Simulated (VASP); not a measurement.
Au, 6 atoms in the cell. Symmetry: P6_3/mmc, No. 194, hexagonal system. The conventional cell has a = 2.866 Å, b = 2.866 Å, c = 4.789 Å, α = 90.00°, β = 90.00°, γ = 120.00°. Within 3.8 Å of Au (site symmetry -6m2) lie 12 Au at 2.87 to 2.91 Å. This isn't the form of Au at room conditions, which is fcc.

| Property | Result |
| --- | --- |
| Program | VASP 6.6.1 |
| Task | single point |
| Functional | PBEsol |
| Potentials or basis | VASP PAW PBE potentials, release 64 (Au) |
| Cutoff | 520 eV |
| k mesh | 8 × 12 × 12 |
| Occupations | gaussian, width 0.1 eV |
| Spin | no spin polarisation |
| Dipole correction | no |
| Further INCAR settings | ALGO = Fast; EDIFF = 1e-06; NBANDS = 42 |

Potentials or basis: VASP PAW PBE potentials, release 64 (Au).

Launch:

```sh
$ cat potpaw_PBE.64/Au/POTCAR > POTCAR
$ mpirun -np 1 vasp_std > vasp.out
```

Hardware: 1 thread of Intel(R) Xeon(R) Platinum 8124M CPU @ 3.00GHz (Skylake/Cascade Lake) (shared host).

How long does it take, and how much memory?

It took 5 min on 1 thread of Intel(R) Xeon(R) Platinum 8124M CPU @ 3.00GHz (Skylake/Cascade Lake), with other jobs on the host, peak memory 0.42 GiB. Counts: scf iterations 13, k points 95.
